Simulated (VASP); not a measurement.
# GePt2 (P-62m) in VASP: a series of runs, part 2 of 3

VASP 6.6.1. The steps go on from the part before.

## 3. Single point, PBEsol (13.84 Å³/atom)

This run uses another cell than the first one, of 13.84 Å³/atom.

The input, INCAR:

```
SYSTEM = GePt2
  PREC = Accurate
  ENCUT = 520
  EDIFF = 1E-7
  ISMEAR = 0
  SIGMA = 0.1
  LREAL = .FALSE.
  LASPH = .TRUE.
  NELM = 60
  ALGO = Fast
  ISIF = 2
  LWAVE = .FALSE.
  LCHARG = .FALSE.
  GGA = PS
  NBANDS = 61
```

The input, KPOINTS:

```
Automatic mesh
0
G
  6 6 10
  0 0 0
```

The input, POSCAR:

```
GePt2
1.0
    6.6481897864      0.0000000000      0.0000000000
   -3.3240948932      5.7575012442      0.0000000000
    0.0000000000      0.0000000000      3.2548526704
Ge Pt
3 6
Direct
    0.6666666667      0.3333333333      0.0000000000
    0.3333333333      0.6666666667      0.0000000000
    0.0000000000      0.0000000000      0.5000000000
    0.6200521672      0.0000000000      0.5000000000
    0.3799478328      0.3799478328      0.5000000000
    0.0000000000      0.6200521672      0.5000000000
    0.0000000000      0.2832647789      0.0000000000
    0.7167352211      0.7167352211      0.0000000000
    0.2832647789      0.0000000000      0.0000000000
```

Potentials or basis: VASP PAW PBE potentials, release 64 (Ge_d, Pt).

The run is started by

```console
> cat potpaw_PBE.64/Ge_d/POTCAR potpaw_PBE.64/Pt/POTCAR > POTCAR
> mpirun -np 1 vasp_std > vasp.out
```

OUTCAR:

```text
SYSTEM = GePt2
   PREC = Accurate
   ENCUT = 520
   EDIFF = 1E-7
   ISMEAR = 0
   LREAL = .FALSE.
   LASPH = .TRUE.
   NELM = 60
   ISIF = 2
   GGA = PS

 ion  position               nearest neighbor table
   1  0.667  0.333  0.000-   7 2.40   9 2.40   8 2.40   4 2.64   4 2.64   6 2.64   6 2.64   5 2.64
                             5 2.64
   2  0.333  0.667  0.000-   9 2.40   7 2.40   8 2.40   6 2.64   6 2.64   4 2.64   4 2.64   5 2.64
                             5 2.64
   3  0.000  0.000  0.500-   7 2.49   8 2.49   7 2.49   8 2.49   9 2.49   9 2.49   5 2.53   6 2.53
                             4 2.53
   4  0.620  0.000  0.500-   3 2.53   1 2.64   1 2.64   2 2.64   2 2.64   9 2.77   9 2.77   7 2.80
                             7 2.80   8 2.80   8 2.80
   5  0.380  0.380  0.500-   3 2.53   2 2.64   2 2.64   1 2.64   1 2.64   8 2.77   8 2.77   9 2.80
                             9 2.80   7 2.80   7 2.80
   6  0.000  0.620  0.500-   3 2.53   2 2.64   2 2.64   1 2.64   1 2.64   7 2.77   7 2.77   9 2.80
                             9 2.80   8 2.80   8 2.80
   7  0.000  0.283  0.000-   1 2.40   2 2.40   3 2.49   3 2.49   6 2.77   6 2.77   4 2.80   4 2.80
                             5 2.80   5 2.80   8 3.26   9 3.26
   8  0.717  0.717  0.000-   1 2.40   2 2.40   3 2.49   3 2.49   5 2.77   5 2.77   4 2.80   4 2.80
                             6 2.80   6 2.80   7 3.26   9 3.26
   9  0.283  0.000  0.000-   2 2.40   1 2.40   3 2.49   3 2.49   4 2.77   4 2.77   5 2.80   6 2.80
                             5 2.80   6 2.80   7 3.26   8 3.26

  LATTYP: Found a hexagonal cell.
 ALAT       =     6.6481897864
 C/A-ratio  =     0.4895848005

  Lattice vectors:

 A1 = (   6.6481897864,   0.0000000000,   0.0000000000)
 A2 = (  -3.3240948932,   5.7575012442,   0.0000000000)
 A3 = (   0.0000000000,   0.0000000000,   3.2548526704)

Analysis of symmetry for initial positions (statically):
=====================================================================
 Subroutine PRICEL returns:
 Original cell was already a primitive cell.

 Routine SETGRP: Setting up the symmetry group for a
 hexagonal supercell.

 Subroutine GETGRP returns: Found 12 space group operations
 (whereof 12 operations were pure point group operations)
 out of a pool of 24 trial point group operations.

The static configuration has the point symmetry D_3h.

Analysis of symmetry for dynamics (positions and initial velocities):
=====================================================================
 Subroutine PRICEL returns:
 Original cell was already a primitive cell.

 Routine SETGRP: Setting up the symmetry group for a
 hexagonal supercell.

 Subroutine GETGRP returns: Found 12 space group operations
 (whereof 12 operations were pure point group operations)
 out of a pool of 24 trial point group operations.

The dynamic configuration has the point symmetry D_3h.

 Subroutine INISYM returns: Found 12 space group operations
 (whereof 12 operations are pure point group operations),
 and found     1 'primitive' translations

----------------------------------------------------------------------------------------

                                     Primitive cell

  volume of cell :     124.5859

  direct lattice vectors                    reciprocal lattice vectors
[... 59 lines left out ...]
  0.166667 -0.000000  0.000000      6.000000
  0.333333 -0.000000  0.000000      6.000000
  0.500000 -0.000000  0.000000      3.000000
  0.166667  0.166667  0.000000      6.000000
  0.333333  0.166667  0.000000     12.000000
[... 16 lines left out ...]
  0.166667 -0.000000  0.300000     12.000000
  0.333333 -0.000000  0.300000     12.000000
 [... further k-points ...]
   k-points           NKPTS =     42   k-points in BZ     NKDIM =     42   number of bands    NBANDS=     61
   number of dos      NEDOS =    301   number of ions     NIONS =      9
   total plane-waves  NPLWV =  60000
   dimension x,y,z NGX =    50 NGY =   50 NGZ =   24
   dimension x,y,z NGXF=   100 NGYF=  100 NGZF=   48
   ions per type =               3   6
   NGX,Y,Z   is equivalent  to a cutoff of  12.50, 12.50, 12.26 a.u.
   NGXF,Y,Z  is equivalent  to a cutoff of  25.01, 25.01, 24.52 a.u.
 SYSTEM =  GePt2
   PREC   = accura    normal or accurate (medium, high low for compatibility)
   ISTART =      0    job   : 0-new  1-cont  2-samecut
   ICHARG =      2    charge: 1-file 2-atom 10-const
   ISPIN  =      1    spin polarized calculation?
   LNONCOLLINEAR =      F non collinear calculations
   LSORBIT =      F    spin-orbit coupling
   LASPH  =      T    aspherical Exc in radial PAW
   ENCUT  =  520.0 eV  38.22 Ry    6.18 a.u.  12.36 12.36  6.05*2*pi/ulx,y,z
   NELM   =     60;   NELMIN=  2; NELMDL= -5     # of ELM steps
   EDIFF  = 0.1E-06   stopping-criterion for ELM
   LREAL  =      F    real-space projection
   EDIFFG = 0.1E-05   stopping-criterion for IOM
   NSW    =      0    number of steps for IOM
   IBRION =     -1    ionic relax: 0-MD 1-quasi-New 2-CG
   NFREE  =      0    steps in history (QN), initial steepest desc. (CG)
   ISIF   =      2    stress and relaxation
   ISYM   =      2    0-nonsym 1-usesym 2-fastsym
   POTIM  = 0.5000    time-step for ionic-motion
   TEBEG  =    0.0;   TEEND  =   0.0 temperature during run
   PSTRESS=    0.0 pullay stress
   NELECT =     102.0000    total number of electrons
   NUPDOWN=      -1.0000    fix difference up-down
   EMIN   =  10.00;   EMAX   =-10.00  energy-range for DOS
   EFERMI =   0.00;   METHOD = LEGACY
   ISMEAR =     0;   SIGMA  =   0.10  broadening in eV -4-tet -1-fermi 0-gaus
   EFERMI_NEDOS =   21; number of points for ismear=-14 and -15
   IALGO  =     68    algorithm
   IMIX   =      4    mixing-type and parameters
     AMIX     =   0.40;   BMIX     =  1.00
     AMIX_MAG =   1.60;   BMIX_MAG =  1.00
  volume/ion in A,a.u.               =      13.84        93.42
  Fermi-wavevector in a.u.,A,eV,Ry     =   1.531506  2.894126 31.912598  2.345510
  Thomas-Fermi vector in A             =   2.638841
   LORBIT       =      0    0 simple, 1 ext, 2 COOP (PROOUT), +10 PAW based schemes
   GGA     = PS    functional components
   LHFCALC =     F    Hartree Fock is set to
   AEXX    =    0.0000 exact exchange contribution
   IVDW    =     0    specifies the selected vdW correction
   LEPSILON=     F    determine dielectric tensor
   LRPA    =     F    only Hartree local field effects (RPA)
 non-spin polarized calculation
 RMM-DIIS sequential band-by-band and
 Gauss-broadening in eV      SIGMA  =   0.10
  energy-cutoff  :      520.00
  volume of cell :      124.59
 maximum number of plane-waves:      3384
 NGX is ok and might be reduce to    50

 number of electron     101.9999971 magnetization

 Free energy of the ion-electron system (eV)
  ---------------------------------------------------
  ext. energy  EPLUGINS =         0.00000000
  ---------------------------------------------------
  free energy    TOTEN  =       -59.05991537 eV

  energy without entropy =      -59.05516340  energy(sigma->0) =      -59.05753939

 E-fermi :  11.9522     XC(G=0): -13.7524

 val. band max:       11.9192834205   @ k =   0.3333  -0.0000   0.1000
 cond. band min:      12.0311361246   @ k =   0.1667  -0.0000   0.2000
 fundamental gap:      0.1118527041
 Fermi energy:        11.9522326067

 k-point     1 :       0.0000    0.0000    0.0000
  band No.  band energies     occupation
      1     -13.0790      2.00000
      2     -13.0608      2.00000
      3     -13.0608      2.00000
      4     -13.0534      2.00000
      5     -13.0464      2.00000
      6     -13.0454      2.00000
[... 1525 lines left out ...]
     60      18.2101      0.00000
     61      18.2769      0.00000

 [... further k-points ...]
[... 5 lines left out ...]
  --------------------------------------------------------------------------------------
  -------------------------------------------------------------------------------------
  Total       19.6988457     19.6988457     19.5975623      0.0000000     -0.0000000      0.0000000
  in kB      253.3276390    253.3276390    252.0251329      0.0000000     -0.0000000      0.0000000
  external PRESSURE =     252.8934703 kB  Pullay stress =       0.0000000 kB

 VOLUME and BASIS-vectors are now :
 -----------------------------------------------------------------------------
  energy-cutoff  :      520.00
  volume of cell :      124.59
      direct lattice vectors                 reciprocal lattice vectors
     6.648189786  0.000000000  0.000000000     0.150416885  0.086843229  0.000000000
    -3.324094893  5.757501244  0.000000000     0.000000000  0.173686458  0.000000000
     0.000000000  0.000000000  3.254852670     0.000000000  0.000000000  0.307233568

 POSITION                                       TOTAL-FORCE (eV/Angst)
 -----------------------------------------------------------------------------------
      3.32409      1.91917      0.00000         0.000000      0.000000     -0.000000
     -0.00000      3.83833      0.00000        -0.000000      0.000000     -0.000000
      0.00000      0.00000      1.62743        -0.000000     -0.000000     -0.000000
      4.12222      0.00000      1.62743        -0.009742      0.000000     -0.000000
      1.26298      2.18755      1.62743         0.004871      0.008437      0.000000
     -2.06111      3.56995      1.62743         0.004871     -0.008437     -0.000000
     -0.94160      1.63090      0.00000        -0.005811      0.010065     -0.000000
      2.38250      4.12660      0.00000        -0.005811     -0.010065      0.000000
      1.88320      0.00000      0.00000         0.011622     -0.000000      0.000000
 -----------------------------------------------------------------------------------
    total drift:                               -0.000002     -0.000004     -0.000000

  FREE ENERGIE OF THE ION-ELECTRON SYSTEM (eV)
  ---------------------------------------------------
  free  energy   TOTEN  =       -59.0599153709 eV

  energy  without entropy=      -59.0551634002  energy(sigma->0) =      -59.05753939
```

Wall time 3.4 min (1 thread of Intel Xeon 6975P-C (Granite Rapids), shared host); peak memory 0.39 GiB.

What came out:

* Free energy: -59.0599 eV
* Pressure: 25.3 GPa
* Largest force: 0.012 eV/Å
* Band gap on the k mesh: zero (bands 51 and 52 overlap by 1.34 eV)

Forces in eV/Å, atoms in the order of the input:
```
Ge   0.000  0.000  0.000
Ge   0.000  0.000  0.000
Ge   0.000  0.000  0.000
Pt  -0.010  0.000  0.000
Pt   0.005  0.008  0.000
Pt   0.005 -0.008  0.000
Pt  -0.006  0.010  0.000
Pt  -0.006 -0.010  0.000
Pt   0.012  0.000  0.000
```

Levels at points of the mesh, in eV from the Fermi level:
| k point | band 47 | band 48 | band 49 | band 50 | band 51 | band 52 | band 53 | band 54 | band 55 | band 56 |
| --- | --- | --- | --- | --- | --- | --- | --- | --- | --- | --- |
| (0.00, 0.00, 0.00) | -1.78 | -1.73 | -1.34 | -1.34 | -1.28 | -0.97 | 1.22 | 2.62 | 5.41 | 5.41 |
| (0.50, 0.00, 0.00) | -1.41 | -1.25 | -1.02 | -0.81 | -0.50 | 0.09 | 0.99 | 0.99 | 4.24 | 4.35 |
| (0.00, 0.00, 0.50) | -1.38 | -0.81 | -0.81 | -0.11 | -0.11 | 1.29 | 1.41 | 1.58 | 1.98 | 2.40 |
| (0.50, 0.00, 0.50) | -1.38 | -1.37 | -1.33 | -0.99 | -0.97 | 1.58 | 1.86 | 2.48 | 2.88 | 2.99 |

Caveat: the cell stands under pressure; the PAW data sets were made with another functional, which shifts forces and pressure a little; spin-orbit coupling is left out, which moves the levels of the heavy elements.

[end of part 2 of 3]

The gap in the log of VASP goes by the Fermi energy; the results here count the filled bands.